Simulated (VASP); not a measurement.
# H19C2NO8 in VASP: single point with PBE+D3(BJ)

Aim: the single point of H19C2NO8 with PBE+D3(BJ).

All numbers are computed with VASP 6.6.1; they aren't measurements. Logs are shortened: lines on timing, memory, paths and dates and some standing lists are left out, and cuts for length are marked.

## 1. The cell of the first run

The cell holds a disordered packing, 30 atoms: a = 6.889 Å, b = 6.889 Å, c = 6.889 Å, α = 90.00°, β = 90.00°, γ = 90.00°.

## 2. Single point, PBE+D3(BJ)

Contents of INCAR:

```
PREC = Accurate
ENCUT = 520
EDIFF = 1E-6
ISMEAR = -1
SIGMA = 0.02
LREAL = F
LASPH = T
NELM = 120
ALGO = Normal
ISIF = 2
LWAVE = F
LCHARG = F
GGA = PE
IVDW = 12
NBANDS = 61
GGA_COMPAT = F
```

Contents of KPOINTS:

```
regular mesh
0
Gamma
  1 1 1
```

Contents of POSCAR:

```
H19C2NO8
1.0
    6.8894190000      0.0000000000      0.0000000000
    0.0000000000      6.8894190000      0.0000000000
    0.0000000000      0.0000000000      6.8894190000
O H C N
8 19 2 1
Direct
    0.9683835458      0.9148521813      0.5924882780
    0.1567476154      0.3995837675      0.1589829273
    0.3343387882      0.5135991874      0.5345443498
    0.6229407734      0.7734469336      0.3858961111
    0.7751451900      0.4215159508      0.2970642372
    0.9064915343      0.7963516227      1.0995702250
    0.7187543681      0.4258994844      0.7278697957
    0.0599469999      0.2914324125      0.6528707283
    0.8638319138      0.8581129991      0.4922911497
    0.9499059355      0.8713942351      0.7382189993
    0.1257290346      0.4862093596      0.0345312137
    0.0884254536      0.2921146181      0.1353670026
    0.3360951047      0.3904973700      0.4514604207
    0.4161889413      0.4650609870      0.6494161554
    0.6492855203      0.7954371769      0.2556674228
    0.4985471199      0.7026862497      0.3889878087
    0.9126749295      0.4536521875      0.3041620781
    0.7779465874      0.2864827934      0.2757707145
    0.8917733121      0.6549318600      1.1518097535
    0.9896770686      0.7989788399      0.9990537664
    0.7457522906      0.3283440882      0.5975685323
    0.6645117680      0.5413228605      0.6481388343
    0.1049435373      0.3634268724      0.7743178343
    0.1262951201      0.1649340822      0.6621167910
    0.5993683938     -0.0011902310      0.6278613625
    0.5007098567      0.1842100183      0.7847105830
    0.6945433280      0.0356778997      0.8508554930
    0.5436888074      0.0305541004      0.7600931225
    0.3836317692     -0.1193569443      0.8035075236
    0.2580914298     -0.2327046736      0.8487943613
```

Potentials or basis: VASP PAW PBE potentials, release 64 (O, H, C, N).

Run with:

```sh
cat potpaw_PBE.64/O/POTCAR potpaw_PBE.64/H/POTCAR potpaw_PBE.64/C/POTCAR potpaw_PBE.64/N/POTCAR > POTCAR
mpirun -np 1 vasp_gam > vasp.out
```

OUTCAR:

```text
PREC = Accurate
   ENCUT = 520
   EDIFF = 1E-6
   ISMEAR = -1
   LREAL = F
   LASPH = T
   NELM = 120
   ISIF = 2
   GGA = PE
   IVDW = 12
 IVDW          = 12

 ion  position               nearest neighbor table
   1  0.968  0.915  0.592-  10 1.06   9 1.07
   2  0.157  0.400  0.159-  12 0.89  11 1.07
   3  0.334  0.514  0.535-  13 1.02  14 1.03
   4  0.623  0.773  0.386-  15 0.93  16 0.99
   5  0.775  0.422  0.297-  18 0.94  17 0.97
   6  0.906  0.796  0.100-  20 0.90  19 1.04
   7  0.719  0.426  0.728-  22 1.04  21 1.14
   8  0.060  0.291  0.653-  24 0.99  23 1.02
   9  0.864  0.858  0.492-   1 1.07
  10  0.950  0.871  0.738-   1 1.06
  11  0.126  0.486  0.035-   2 1.07
  12  0.088  0.292  0.135-   2 0.89
  13  0.336  0.390  0.451-   3 1.02
  14  0.416  0.465  0.649-   3 1.03
[... 11 lines left out ...]
  26  0.501  0.184  0.785-  28 1.11
  27  0.695  0.036  0.851-  28 1.21
  28  0.544  0.031  0.760-  25 1.01  26 1.11  27 1.21  29 1.54
  29  0.384  0.881  0.804-  30 1.21  28 1.54
  30  0.258  0.767  0.849-  29 1.21

  LATTYP: Found a simple cubic cell.
 ALAT       =     6.8894190000

  Lattice vectors:

 A1 = (   6.8894190000,   0.0000000000,   0.0000000000)
 A2 = (   0.0000000000,   6.8894190000,   0.0000000000)
 A3 = (   0.0000000000,   0.0000000000,   6.8894190000)

Analysis of symmetry for initial positions (statically):
=====================================================================
 Subroutine PRICEL returns:
 Original cell was already a primitive cell.

 Routine SETGRP: Setting up the symmetry group for a
 simple cubic supercell.

 Subroutine GETGRP returns: Found  1 space group operations
 (whereof  1 operations were pure point group operations)
 out of a pool of 48 trial point group operations.

The static configuration has the point symmetry C_1 .

Analysis of symmetry for dynamics (positions and initial velocities):
=====================================================================
 Subroutine PRICEL returns:
 Original cell was already a primitive cell.

 Routine SETGRP: Setting up the symmetry group for a
[... 135 lines left out ...]
   LASPH  =      T    aspherical Exc in radial PAW
   ENCUT  =  520.0 eV  38.22 Ry    6.18 a.u.  12.81 12.81 12.81*2*pi/ulx,y,z
   NELM   =    120;   NELMIN=  2; NELMDL= -5     # of ELM steps
   EDIFF  = 0.1E-05   stopping-criterion for ELM
   LREAL  =      F    real-space projection
   EDIFFG = 0.1E-04   stopping-criterion for IOM
   NSW    =      0    number of steps for IOM
   IBRION =     -1    ionic relax: 0-MD 1-quasi-New 2-CG
   NFREE  =      0    steps in history (QN), initial steepest desc. (CG)
   ISIF   =      2    stress and relaxation
   ISYM   =      2    0-nonsym 1-usesym 2-fastsym
   POTIM  = 0.5000    time-step for ionic-motion
   TEBEG  =    0.0;   TEEND  =   0.0 temperature during run
   PSTRESS=    0.0 pullay stress
   NELECT =      80.0000    total number of electrons
   NUPDOWN=      -1.0000    fix difference up-down
   EMIN   =  10.00;   EMAX   =-10.00  energy-range for DOS
   EFERMI =   0.00;   METHOD = LEGACY
   ISMEAR =    -1;   SIGMA  =   0.02  broadening in eV -4-tet -1-fermi 0-gaus
   EFERMI_NEDOS =   21; number of points for ismear=-14 and -15
   IALGO  =     38    algorithm
   IMIX   =      4    mixing-type and parameters
     AMIX     =   0.40;   BMIX     =  1.00
     AMIX_MAG =   1.60;   BMIX_MAG =  1.00
  volume/ion in A,a.u.               =      10.90        73.56
  Fermi-wavevector in a.u.,A,eV,Ry     =   1.023895  1.934882 14.263826  1.048362
  Thomas-Fermi vector in A             =   2.157653
   LORBIT       =      0    0 simple, 1 ext, 2 COOP (PROOUT), +10 PAW based schemes
   GGA     = PE    functional components
   LHFCALC =     F    Hartree Fock is set to
   AEXX    =    0.0000 exact exchange contribution
   IVDW    =    12    specifies the selected vdW correction
   LEPSILON=     F    determine dielectric tensor
   LRPA    =     F    only Hartree local field effects (RPA)
 non-spin polarized calculation
  energy-cutoff  :      520.00
  volume of cell :      327.00
 maximum number of plane-waves:      4415
 NGX is ok and might be reduce to    50

 number of electron      79.9999997 magnetization

 Free energy of the ion-electron system (eV)
  ---------------------------------------------------
  ext. energy  EPLUGINS =         0.00000000
  ---------------------------------------------------
  free energy    TOTEN  =      -148.41060960 eV

  energy without entropy =     -148.41060960  energy(sigma->0) =     -148.41060960

 E-fermi :  -2.0081     XC(G=0):  -6.7075

 val. band max:       -2.5463191067   @ k =   0.0000   0.0000   0.0000
 cond. band min:       0.5840907584   @ k =   0.0000   0.0000   0.0000
 fundamental gap:      3.1304098651
 Fermi energy:        -2.0081306273

 k-point     1 :       0.0000    0.0000    0.0000
  band No.  band energies     occupation
      1     -23.1508      2.00000
      2     -22.6348      2.00000
      3     -22.3870      2.00000
      4     -22.1090      2.00000
      5     -21.5139      2.00000
      6     -21.1260      2.00000
[... 44 lines left out ...]
     51       5.2270      0.00000
     52       5.4398      0.00000
 [bands above 52 left out]

------------------------ aborting loop because EDIFF is reached ----------------------------------------

 Edisp (eV)   -1.09859

 E8    (eV) :    -0.2361

  FORCE on cell =-STRESS in cart. coord.  units (eV):
  Direction    XX          YY          ZZ          XY          YZ          ZX
  --------------------------------------------------------------------------------------
  -------------------------------------------------------------------------------------
  Total      -3.07202    -5.15207    -5.01294    -2.84141     2.63510    -7.53907
  in kB     -15.05176   -25.24321   -24.56152   -13.92182    12.91100   -36.93861
  external pressure =      -21.62 kB  Pullay stress =        0.00 kB

 VOLUME and BASIS-vectors are now :
 -----------------------------------------------------------------------------
  energy-cutoff  :      520.00
  volume of cell :      327.00
      direct lattice vectors                 reciprocal lattice vectors
     6.889419000  0.000000000  0.000000000     0.145150121  0.000000000  0.000000000
     0.000000000  6.889419000  0.000000000     0.000000000  0.145150121  0.000000000
     0.000000000  0.000000000  6.889419000     0.000000000  0.000000000  0.145150121

 POSITION                                       TOTAL-FORCE (eV/Angst)
 -----------------------------------------------------------------------------------
      6.67160      6.30280      4.08190        -1.640455     -1.282355      0.470625
      1.07990      2.75290      1.09530         2.072880      6.197443     -1.862502
      2.30340      3.53840      3.68270         1.879038     -1.986684     -0.017034
      4.29170      5.32860      2.65860        -0.909439      0.146224      2.296490
      5.34030      2.90400      2.04660        -0.204989      1.188292      0.236516
      6.24520      5.48640      0.68598        -3.729947     -1.976128      4.684437
[... 22 lines left out ...]
      2.64300      6.06712      5.53570        -0.759100     -0.863866      1.589390
      1.77810      5.28622      5.84770         2.957530      2.693867     -0.891395
 -----------------------------------------------------------------------------------
    total drift:                                0.001999      0.001516      0.004369

  FREE ENERGIE OF THE ION-ELECTRON SYSTEM (eV)
  ---------------------------------------------------
  free  energy   TOTEN  =      -149.5092002924 eV

  energy  without entropy=     -149.5092002924  energy(sigma->0) =     -149.50920029
```

stdout:

```text
POSCAR found type information on POSCAR O H C N
 POSCAR found :  4 types and      30 ions
 scaLAPACK will be used
 -----------------------------------------------------------------------------
|                                                                             |
|                                                                             |
|     You have a (more or less) 'large supercell' and for larger cells it     |
|     might be more efficient to use real-space projection operators.         |
|     Therefore, try LREAL= Auto in the INCAR file.                           |
|     Mind: For very accurate calculation, you might also keep the            |
|     reciprocal projection scheme (i.e. LREAL=.FALSE.).                      |
|                                                                             |
 -----------------------------------------------------------------------------

 LDA part: xc-table for (Slater+PW92), standard interpolation
 POSCAR, INCAR and KPOINTS ok, starting setup
 FFT: planning ... GRIDC
 FFT: planning ... GRID_SOFT
 FFT: planning ... GRID
 WAVECAR not read
 entering main loop
```

Wall time 92 s (1 thread of Intel Xeon (Emerald Rapids), shared host); peak memory 0.4 GiB.

Results:

- Free energy: -149.5092 eV
- Pressure: -2.2 GPa
- Largest force: 6.795 eV/Å
- Dispersion energy per atom: -0.037 eV

Forces on the atoms (eV/Å):
```
O   -1.640 -1.282  0.471
O    2.073  6.197 -1.863
O    1.879 -1.987 -0.017
O   -0.909  0.146  2.296
O   -0.205  1.188  0.237
O   -3.730 -1.976  4.684
O   -1.025 -0.475 -4.416
O    1.009 -0.151  2.051
H    1.660  0.626  2.750
H   -0.179  0.342 -3.622
H    0.991 -1.472  2.596
H   -2.698 -4.747 -0.974
H   -0.366  1.811  0.824
H   -0.989  0.813 -1.343
H    0.637  0.429 -2.579
H    0.148 -0.240  0.440
H    0.463 -0.133  0.503
H   -0.097 -1.709 -0.480
H    0.265  2.449 -1.343
H    3.351 -0.393 -3.397
H   -0.189  2.732  3.503
H    1.087 -1.481  1.170
H   -0.666 -0.797 -2.008
H   -0.573  0.228 -0.199
H    0.736 -0.324 -3.403
H   -0.388 -0.584 -0.433
H   -2.531 -0.914 -0.515
C   -0.311 -0.128  4.370
C   -0.759 -0.864  1.589
N    2.958  2.694 -0.891
```

Stress tensor (GPa, compression positive):
```
-1.51 -1.39 -3.69
-1.39 -2.52  1.29
-3.69  1.29 -2.46
```

Levels at points of the mesh, in eV from the Fermi level:
```
           k point  band 38  band 39  band 40  band 41  band 42  band 43
(0.00, 0.00, 0.00)    -1.50    -1.23    -0.54     2.59     3.72     3.98
```

Caveat: the k points lie up to 0.91 Å⁻¹ apart, too coarse for converged energies, forces and pressures.
